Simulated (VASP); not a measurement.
# Sn2GeO3 (P-62m) in VASP: single point with PBE

Aim: the single point of Sn2GeO3 with PBE.

Program: VASP 6.6.1. These are calculated values, not measurements. Logs are shortened: lines on timing, memory, paths and dates and some standing lists are left out, and cuts for length are marked.

## Step 1: The cell of the first run

The structure is hexagonal, space group P-62m (No. 189). Conventional cell: a = 5.493 Å, b = 5.493 Å, c = 3.717 Å, α = 90.00°, β = 90.00°, γ = 120.00°. Sn (site symmetry -6) has 6 O at 2.62 Å and 3 Sn at 3.17 Å within 3.5 Å. Within 2.4 Å of Ge (site symmetry -62m) lie 3 O at 1.80 Å. Within 2.4 Å of O (site symmetry m2m) lie 1 Ge at 1.80 Å.

The cell was generated, and may not be a known phase.

## Step 2: Single point, PBE

Contents of INCAR:

```
PREC = Accurate
ENCUT = 600
EDIFF = 1E-6
ISMEAR = 0
SIGMA = 0.15
LREAL = F
LASPH = T
NELM = 120
ALGO = Normal
ISIF = 2
LWAVE = F
LCHARG = T
GGA = PE
LELF = T
LVHAR = T
NBANDS = 39
GGA_COMPAT = F
```

Contents of KPOINTS:

```
Automatic mesh
0
Gamma
  3 3 2
```

Contents of POSCAR:

```
Sn2GeO3
1.0
    5.4934232181      0.0000000034      0.0000000000
   -2.7467116119      4.7574440589      0.0000000000
    0.0000000000      0.0000000000      3.7170339718
Sn Ge O
2 1 3
Direct
    0.3333333333      0.6666666667      0.5000000000
    0.6666666667      0.3333333333      0.5000000000
    0.0000000000      0.0000000000      0.0000000000
    0.3268311425      0.0000000000      0.0000000000
    0.0000000000      0.3268311425      0.0000000000
    0.6731688575      0.6731688575      0.0000000000
```

Potentials or basis: VASP PAW PBE potentials, release 64 (Sn_d, Ge_d, O).

Command:

```sh
cat potpaw_PBE.64/Sn_d/POTCAR potpaw_PBE.64/Ge_d/POTCAR potpaw_PBE.64/O/POTCAR > POTCAR
mpirun -np 1 vasp_std > vasp.out
```

OUTCAR:

```text
PREC = Accurate
   ENCUT = 600
   EDIFF = 1E-6
   ISMEAR = 0
   LREAL = F
   LASPH = T
   NELM = 120
   ISIF = 2
   GGA = PE

 ion  position               nearest neighbor table
   1  0.333  0.667  0.500-   4 2.62   4 2.62   5 2.62   5 2.62   6 2.62   6 2.62   2 3.17   2 3.17
                             2 3.17
   2  0.667  0.333  0.500-   5 2.62   5 2.62   4 2.62   4 2.62   6 2.62   6 2.62   1 3.17   1 3.17
                             1 3.17
   3  0.000  0.000  0.000-   5 1.80   4 1.80   6 1.80
   4  0.327  0.000  0.000-   3 1.80   1 2.62   1 2.62   2 2.62   2 2.62
   5  0.000  0.327  0.000-   3 1.80   2 2.62   2 2.62   1 2.62   1 2.62
   6  0.673  0.673  0.000-   3 1.80   2 2.62   2 2.62   1 2.62   1 2.62

  LATTYP: Found a hexagonal cell.
 ALAT       =     5.4934232181
 C/A-ratio  =     0.6766334623

  Lattice vectors:

 A1 = (   5.4934232181,   0.0000000034,   0.0000000000)
 A2 = (  -2.7467116119,   4.7574440589,   0.0000000000)
 A3 = (   0.0000000000,   0.0000000000,   3.7170339718)

Analysis of symmetry for initial positions (statically):
=====================================================================
 Subroutine PRICEL returns:
 Original cell was already a primitive cell.

 Routine SETGRP: Setting up the symmetry group for a
 hexagonal supercell.

 Subroutine GETGRP returns: Found 12 space group operations
 (whereof 12 operations were pure point group operations)
 out of a pool of 24 trial point group operations.

The static configuration has the point symmetry D_3h.

Analysis of symmetry for dynamics (positions and initial velocities):
=====================================================================
 Subroutine PRICEL returns:
 Original cell was already a primitive cell.

 Routine SETGRP: Setting up the symmetry group for a
 hexagonal supercell.

 Subroutine GETGRP returns: Found 12 space group operations
 (whereof 12 operations were pure point group operations)
 out of a pool of 24 trial point group operations.

The dynamic configuration has the point symmetry D_3h.

 Subroutine INISYM returns: Found 12 space group operations
 (whereof 12 operations are pure point group operations),
 and found     1 'primitive' translations

----------------------------------------------------------------------------------------

                                     Primitive cell

  volume of cell :      97.1434

  direct lattice vectors                    reciprocal lattice vectors
     5.493423218  0.000000003  0.000000000     0.182035856  0.105098451  0.000000000
    -2.746711612  4.757444059  0.000000000    -0.000000000  0.210196901  0.000000000
     0.000000000  0.000000000  3.717033972     0.000000000  0.000000000  0.269031709

  length of vectors
     5.493423218  5.493423218  3.717033972     0.210196901  0.210196901  0.269031709

  position of ions in fractional coordinates (direct lattice)
     0.333333333  0.666666667  0.500000000
     0.666666667  0.333333333  0.500000000
     0.000000000  0.000000000  0.000000000
     0.326831142  1.000000000  0.000000000
     1.000000000  0.326831142  0.000000000
     0.673168858  0.673168858  0.000000000

  ion indices of the primitive-cell ions
   primitive index   ion index
                 1           1
                 2           2
                 3           3
                 4           4
                 5           5
                 6           6

----------------------------------------------------------------------------------------

 KPOINTS: Automatic mesh

Automatic generation of k-mesh.
 Grid dimensions read from file:
 generate k-points for:    3    3    2

 Generating k-lattice:

  Cartesian coordinates                     Fractional coordinates (reciprocal lattice)
     0.060678619  0.035032817  0.000000000     0.333333333  0.000000000  0.000000000
    -0.000000000  0.070065634  0.000000000    -0.000000000  0.333333333  0.000000000
     0.000000000  0.000000000  0.134515854     0.000000000  0.000000000  0.500000000

  Length of vectors
     0.070065634  0.070065634  0.134515854

  Shift w.r.t. Gamma in fractional coordinates (k-lattice)
     0.000000000  0.000000000  0.000000000

 Subroutine IBZKPT returns following result:
 ===========================================

 Found      6 irreducible k-points:

 Following reciprocal coordinates:
            Coordinates               Weight
  0.000000  0.000000  0.000000      1.000000
  0.333333  0.000000  0.000000      6.000000
  0.333333  0.333333  0.000000      2.000000
  0.000000  0.000000  0.500000      1.000000
  0.333333  0.000000  0.500000      6.000000
  0.333333  0.333333  0.500000      2.000000
   k-points           NKPTS =      6   k-points in BZ     NKDIM =      6   number of bands    NBANDS=     39
   number of dos      NEDOS =    301   number of ions     NIONS =      6
   total plane-waves  NPLWV =  69120
   dimension x,y,z NGX =    48 NGY =   48 NGZ =   30
   dimension x,y,z NGXF=    96 NGYF=   96 NGZF=   60
   ions per type =               2   1   3
   NGX,Y,Z   is equivalent  to a cutoff of  14.53, 14.53, 13.42 a.u.
   NGXF,Y,Z  is equivalent  to a cutoff of  29.05, 29.05, 26.84 a.u.
 SYSTEM =  unknown system
   PREC   = accura    normal or accurate (medium, high low for compatibility)
   ISTART =      0    job   : 0-new  1-cont  2-samecut
   ICHARG =      2    charge: 1-file 2-atom 10-const
   ISPIN  =      1    spin polarized calculation?
   LNONCOLLINEAR =      F non collinear calculations
   LSORBIT =      F    spin-orbit coupling
   LASPH  =      T    aspherical Exc in radial PAW
   ENCUT  =  600.0 eV  44.10 Ry    6.64 a.u.  10.97 10.97  7.42*2*pi/ulx,y,z
   NELM   =    120;   NELMIN=  2; NELMDL= -5     # of ELM steps
   EDIFF  = 0.1E-05   stopping-criterion for ELM
   LREAL  =      F    real-space projection
[... 7 lines left out ...]
   TEBEG  =    0.0;   TEEND  =   0.0 temperature during run
   PSTRESS=    0.0 pullay stress
   NELECT =      60.0000    total number of electrons
   NUPDOWN=      -1.0000    fix difference up-down
   EMIN   =  10.00;   EMAX   =-10.00  energy-range for DOS
   EFERMI =   0.00;   METHOD = LEGACY
   ISMEAR =     0;   SIGMA  =   0.15  broadening in eV -4-tet -1-fermi 0-gaus
   EFERMI_NEDOS =   21; number of points for ismear=-14 and -15
   IALGO  =     38    algorithm
   IMIX   =      4    mixing-type and parameters
     AMIX     =   0.40;   BMIX     =  1.00
     AMIX_MAG =   1.60;   BMIX_MAG =  1.00
  volume/ion in A,a.u.               =      16.19       109.26
  Fermi-wavevector in a.u.,A,eV,Ry     =   1.394186  2.634630 26.446400  1.943756
  Thomas-Fermi vector in A             =   2.517760
   LORBIT       =      0    0 simple, 1 ext, 2 COOP (PROOUT), +10 PAW based schemes
   GGA     = PE    functional components
   LHFCALC =     F    Hartree Fock is set to
   AEXX    =    0.0000 exact exchange contribution
   IVDW    =     0    specifies the selected vdW correction
   LEPSILON=     F    determine dielectric tensor
   LRPA    =     F    only Hartree local field effects (RPA)
 non-spin polarized calculation
 Gauss-broadening in eV      SIGMA  =   0.15
  energy-cutoff  :      600.00
  volume of cell :       97.14
 maximum number of plane-waves:      3255
 NGX is ok and might be reduce to    48

 number of electron      59.9999993 magnetization

 Free energy of the ion-electron system (eV)
  ---------------------------------------------------
  ext. energy  EPLUGINS =         0.00000000
  ---------------------------------------------------
  free energy    TOTEN  =       -32.20348824 eV

  energy without entropy =      -32.18461696  energy(sigma->0) =      -32.19405260

 E-fermi :   6.9060     XC(G=0): -10.6177

 val. band max:        6.8213532229   @ k =   0.0000   0.0000   0.5000
 cond. band min:       7.4629558770   @ k =   0.3333   0.0000   0.0000
 fundamental gap:      0.6416026541
 Fermi energy:         6.9060451596

 k-point     1 :       0.0000    0.0000    0.0000
  band No.  band energies     occupation
      1     -18.9428      2.00000
      2     -18.8599      2.00000
      3     -18.8599      2.00000
      4     -18.7701      2.00000
      5     -18.7701      2.00000
      6     -14.9521      2.00000
[... 31 lines left out ...]
     38      13.0504      0.00000
     39      14.7037      0.00000

 k-point     2 :       0.3333    0.0000    0.0000
  band No.  band energies     occupation
      1     -18.9413      2.00000
      2     -18.8601      2.00000
      3     -18.8597      2.00000
      4     -18.7702      2.00000
      5     -18.7702      2.00000
      6     -14.9394      2.00000
[... 31 lines left out ...]
     38      13.0327      0.00000
     39      14.2895      0.00000

 k-point     3 :       0.3333    0.3333    0.0000
  band No.  band energies     occupation
      1     -18.9406      2.00000
      2     -18.8599      2.00000
      3     -18.8599      2.00000
      4     -18.7702      2.00000
      5     -18.7702      2.00000
      6     -14.9245      2.00000
[... 31 lines left out ...]
     38      13.7702      0.00000
     39      13.7702      0.00000

 k-point     4 :       0.0000    0.0000    0.5000
  band No.  band energies     occupation
      1     -18.9349      2.00000
      2     -18.8595      2.00000
      3     -18.8595      2.00000
      4     -18.7732      2.00000
      5     -18.7732      2.00000
      6     -14.9365      2.00000
[... 31 lines left out ...]
     38      14.3141      0.00000
     39      14.3141      0.00000

 k-point     5 :       0.3333    0.0000    0.5000
  band No.  band energies     occupation
      1     -18.9339      2.00000
      2     -18.8592      2.00000
      3     -18.8588      2.00000
      4     -18.7733      2.00000
      5     -18.7732      2.00000
      6     -14.9569      2.00000
[... 31 lines left out ...]
     38      13.8389      0.00000
     39      13.8799      0.00000

 k-point     6 :       0.3333    0.3333    0.5000
  band No.  band energies     occupation
      1     -18.9334      2.00000
      2     -18.8588      2.00000
      3     -18.8588      2.00000
      4     -18.7733      2.00000
      5     -18.7733      2.00000
      6     -14.9809      2.00000
[... 31 lines left out ...]
     38      13.8492      0.00000
     39      13.8492      0.00000

------------------------ aborting loop because EDIFF is reached ----------------------------------------

  FORCE on cell =-STRESS in cart. coord.  units (eV):
  Direction    XX          YY          ZZ          XY          YZ          ZX
  --------------------------------------------------------------------------------------
  -------------------------------------------------------------------------------------
  Total        0.4294319      0.4294319      0.2206284      0.0000000      0.0000000      0.0000000
  in kB        7.0825818      7.0825818      3.6388048      0.0000000      0.0000000      0.0000000
  external PRESSURE =       5.9346561 kB  Pullay stress =       0.0000000 kB

 VOLUME and BASIS-vectors are now :
 -----------------------------------------------------------------------------
  energy-cutoff  :      600.00
  volume of cell :       97.14
      direct lattice vectors                 reciprocal lattice vectors
     5.493423218  0.000000003  0.000000000     0.182035856  0.105098451  0.000000000
    -2.746711612  4.757444059  0.000000000    -0.000000000  0.210196901  0.000000000
     0.000000000  0.000000000  3.717033972     0.000000000  0.000000000  0.269031709

 POSITION                                       TOTAL-FORCE (eV/Angst)
 -----------------------------------------------------------------------------------
     -0.00000      3.17163      1.85852         0.000000      0.000000      0.000000
      2.74671      1.58581      1.85852         0.000000      0.000000      0.000000
      0.00000      0.00000      0.00000         0.000000     -0.000000      0.000000
      1.79542      0.00000      0.00000         0.076362      0.000000     -0.000000
     -0.89771      1.55488      0.00000        -0.038181      0.066132      0.000000
      1.84900      3.20256      0.00000        -0.038181     -0.066132     -0.000000
 -----------------------------------------------------------------------------------
    total drift:                                0.000002      0.000003      0.000002

  FREE ENERGIE OF THE ION-ELECTRON SYSTEM (eV)
  ---------------------------------------------------
  free  energy   TOTEN  =       -32.2034882377 eV

  energy  without entropy=      -32.1846169587  energy(sigma->0) =      -32.19405260
```

It took 40 s on 1 thread of Intel Xeon (Emerald Rapids), shared host; peak memory 0.25 GiB.

What came out:

* Free energy: -32.2035 eV
* Pressure: 0.6 GPa
* Largest force: 0.076 eV/Å
* Band gap on the k mesh: zero (bands 30 and 31 overlap by 0.68 eV)

Forces in eV/Å, atoms in the order of the input:
```
Sn   0.000  0.000  0.000
Sn   0.000  0.000  0.000
Ge   0.000  0.000  0.000
O    0.076  0.000  0.000
O   -0.038  0.066  0.000
O   -0.038 -0.066  0.000
```

Stress tensor (GPa, compression positive):
```
0.71 0.00 0.00
0.00 0.71 0.00
0.00 0.00 0.36
```

Levels at points of the mesh, in eV from the Fermi level:
```
           k point  band 27  band 28  band 29  band 30  band 31  band 32  band 33  band 34
(0.00, 0.00, 0.00)    -3.74    -3.74    -0.55     0.60     0.60     1.13     2.81     2.81
(0.00, 0.00, 0.50)    -3.54    -3.54    -2.53    -0.78    -0.08    -0.08     0.59     4.01
```

Caveat: the k points lie up to 0.85 Å⁻¹ apart, too coarse for converged energies and pressures of a metal; spin-orbit coupling is left out, which moves the levels of the heavy elements.

The gap in the log of VASP goes by the Fermi energy; the results here count the filled bands.